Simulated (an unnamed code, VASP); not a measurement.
PbS: VASP beside the unnamed code

The input POSCAR:

```
PbS
1.0
    0.0000000000      2.8976156959      2.8976156959
    2.8976156959      0.0000000000      2.8976156959
    2.8976156959      2.8976156959      0.0000000000
Pb S
1 1
Direct
    0.0000000000      0.0000000000      0.0000000000
    0.5000000000      0.5000000000      0.5000000000
```

INCAR.step1

```
SYSTEM = PbS
PREC = Accurate ; ENCUT = 520
ISMEAR = -1 ; SIGMA = 0.02
LREAL = .FALSE. ; LASPH = .TRUE.
NELM = 150 ; MAGMOM = 0 0 0 0 0 0
LSORBIT = .TRUE. ; GGA_COMPAT = .FALSE.
NBANDS = 32 ; GGA = PE
ALGO = Normal ; EDIFF = 1E-4
LWAVE = .TRUE. ; LCHARG = .FALSE.
```

INCAR.step2

```
SYSTEM = PbS
PREC = Accurate ; ENCUT = 520
EDIFF = 1E-6 ; ISMEAR = -1
SIGMA = 0.02 ; LREAL = .FALSE.
LASPH = .TRUE. ; NELM = 150
ALGO = Normal ; ISIF = 2
LWAVE = .FALSE. ; LCHARG = .FALSE.
MAGMOM = 0 0 0 0 0 0 ; LORBIT = 11
LSORBIT = .TRUE. ; GGA_COMPAT = .FALSE.
LORBMOM = .TRUE. ; METAGGA = R2SCAN
LMIXTAU = .TRUE. ; NBANDS = 32
ISTART = 1
```

Contents of KPOINTS:

```
regular mesh
0
G
  8 8 8
  0 0 0
```

Input for the unnamed code:

```yaml
crystal:
  lattice:
    - [0.0, 2.8976156959, 2.8976156959]
    - [2.8976156959, 0.0, 2.8976156959]
    - [2.8976156959, 2.8976156959, 0.0]
  atoms:
    - { symbol: Pb, position: [0.0, 0.0, 0.0] }
    - { symbol: S, position: [0.5, 0.5, 0.5] }
kpoints:
  mp_grid: { grid: [8, 8, 8] }
  band_path:
    path:
      - [0.0, 0.0, 0.0]
      - [0.5, 0.0, 0.5]
      - [0.625, 0.25, 0.625]
      - [0.375, 0.375, 0.75]
      - [0.5, 0.5, 0.5]
      - [0.5, 0.25, 0.75]
      - [0.0, 0.0, 0.5]
    npoints: 1
hamiltonian:
  xc: r2scan
scf:
  occupations: { method: fermi_dirac, width: 0.02 }
  n_extra_bands: 8
magnetization:
  noncollinear: true
  spin_orbit: true
output:
  forces: true
  stress: true
  eigenvalues: true
```

Change from the starting cell: hydrostatic strain -3.0%.

Alike in both runs: task single point; functional r2SCAN; k mesh 8 × 8 × 8; occupations fermi-dirac, width 0.02 eV; non-collinear spin, spin-orbit coupling.

```csv
,VASP,unnamed code
version,VASP 6.6.1,unnamed code
potentials or method,"VASP PAW PBE potentials, release 64 (Pb_d, S)","plane waves, PAW"
plane-wave cutoff (eV),520,500
valence electrons in the cell,20,20
```

|  | VASP | unnamed code | unnamed code less VASP |
| --- | --- | --- | --- |
| pressure (GPa) | 5.8 | 5.6 | -0.22 |

VASP's potentials were made for PBE, not for r2SCAN.

Cost of the runs:

- unnamed code: 10 s of wall time on 1 NVIDIA H100 GPU, with 2 threads of an AMD EPYC 7R13 (Zen 3).

Each time is that of a single run on a shared host, so it is rough. A run may also have computed things that aren't shown. The unnamed code was a development build. These times show the scale of the cost.
